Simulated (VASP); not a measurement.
**NbP: relaxation of cell and atoms with PBEsol**

NbP:

```
Nb P
1.0
     3.18161    0.00000    0.00000
     0.00000    3.18161    0.00000
     0.00000    0.00000    3.18161
Nb P
1 1
Direct
  0.00000 0.00000 0.00000
  0.50000 0.50000 0.50000
```

```
Program                : VASP 6.6.1
Task                   : relaxation of cell and atoms
Functional             : PBEsol
Potentials or basis    : VASP PAW PBE potentials, release 64 (Nb_sv, P)
Cutoff                 : 500 eV
k mesh                 : 6 × 6 × 6
Occupations            : fermi-dirac, width 0.03 eV
Spin                   : no spin polarisation
Dipole correction      : no
Further INCAR settings : ALGO = Normal; EDIFF = 1e-07; IBRION = 2; EDIFFG = -0.01; NSW = 100; ISIF = 3
```

```yaml
Relaxed_volume: 14.60 Å³/atom
Relaxed_cell: a = 3.079 Å, b = 3.079 Å, c = 3.079 Å, α = 90.00°, β = 90.00°, γ = 90.00°
Space_group_after_relaxing_to_0.1_Å: Pm-3m (No. 221)
Energy_gained_by_relaxing: 83.5 meV/atom
Ionic_steps: 7
Pressure_after_relaxing: 0.0 GPa
Band_gap_on_the_k_mesh: zero (bands 9 and 10 overlap by 4.21 eV)
```

Step by step:
```csv
step,energy change (eV),largest force (eV/Å),pressure (GPa),volume (Å³)
1,0.0000,0.0000,-16.38,32.21
2,0.2974,0.0000,41.63,25.13
3,-0.1667,0.0000,-0.78,29.31
4,-0.1670,0.0000,-0.14,29.22
5,-0.1670,0.0000,0.27,29.16
6,-0.1669,0.0000,-0.35,29.25
7,-0.1670,0.0000,0.00,29.20
```

Final structure:
```xyz
2
Lattice="3.0794 0.0000 0.0000 0.0000 3.0794 0.0000 0.0000 0.0000 3.0794" Properties=species:S:1:pos:R:3 pbc="T T T"
Nb    0.0000    0.0000    0.0000
P     1.5397    1.5397    1.5397
```

Levels at points of the mesh, in eV from the Fermi level:
```
           k point  band 5  band 6  band 7  band 8  band 9  band 10  band 11  band 12  band 13
(0.00, 0.00, 0.00)  -13.88   -3.62   -3.62   -0.01   -0.01    -0.01     1.70     1.70     1.70
(0.50, 0.00, 0.00)  -11.22   -7.93   -2.68   -2.68   -2.37     2.25     3.54     4.63     6.55
(0.50, 0.50, 0.00)  -11.22   -4.75   -4.75   -3.02   -0.44    -0.44     1.61     2.48     3.83
(0.50, 0.50, 0.50)   -8.28   -6.92   -6.92   -6.92    3.49     3.49     3.49     3.99     3.99
```

It took 48 s on 1 thread of Intel Xeon 8481C, with other jobs on the host, peak memory 0.15 GiB.

Caveat: the PAW data sets were made with another functional, which shifts forces and pressure a little.
